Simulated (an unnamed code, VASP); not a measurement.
## Two plane-wave programs on SnO2

```xyz
3
Lattice="1.5724 0.9078 4.7834 -1.5724 0.9078 4.7834 0.0000 -1.8157 4.7834" Properties=species:S:1:pos:R:3 pbc="T T T"
Sn    0.0000    0.0000    7.1751
O     0.0000    0.0000    3.6186
O     0.0000    0.0000   10.7316
```

Alike in both runs: task single point; functional PBE; k mesh 12 × 12 × 12; occupations gaussian, width 0.05 eV; no spin polarisation.

|  | VASP | unnamed code |
| --- | --- | --- |
| version | VASP 6.6.1 | unnamed code |
| potentials or method | VASP PAW PBE potentials, release 64 (Sn_d, O) | scalar-relativistic, plane waves, PAW |
| plane-wave cutoff (eV) | 520 | 520 |
| valence electrons in the cell | 26 | 26 |

```csv
,VASP,unnamed code,unnamed code less VASP
gap on the k mesh at the Fermi level (eV),1.68,1.71,+0.026
least direct gap on the mesh (eV),1.70,1.73,+0.030
pressure (GPa),-5.7,-6.2,-0.54
"traceless stress, the component that is largest in VASP (GPa)",-13.65,-13.49,+0.157
rms of the force components (eV/Å),1.129,1.160,+0.0306
```

Atom by atom the forces differ by 0.031 eV/Å (rms over components).

Run times:

|  | VASP | unnamed code |
| --- | --- | --- |
| wall time | not given | 19 s |
| run on | 1 core | 1 thread |
| processor | Intel Xeon 6975P-C (Granite Rapids) | Arm Neoverse N1 |
| launch command | `mpirun -np 1 vasp_std > vasp.out` | `dft run input.yaml --threads 1 --pin off --max-ram 2048MiB --backend cpu --events-out ev --progress --plain --runs-dir out` |

Each run was timed once on a host shared with other jobs, which can slow it. A run may also have computed things that aren't shown. The unnamed code was a development build.
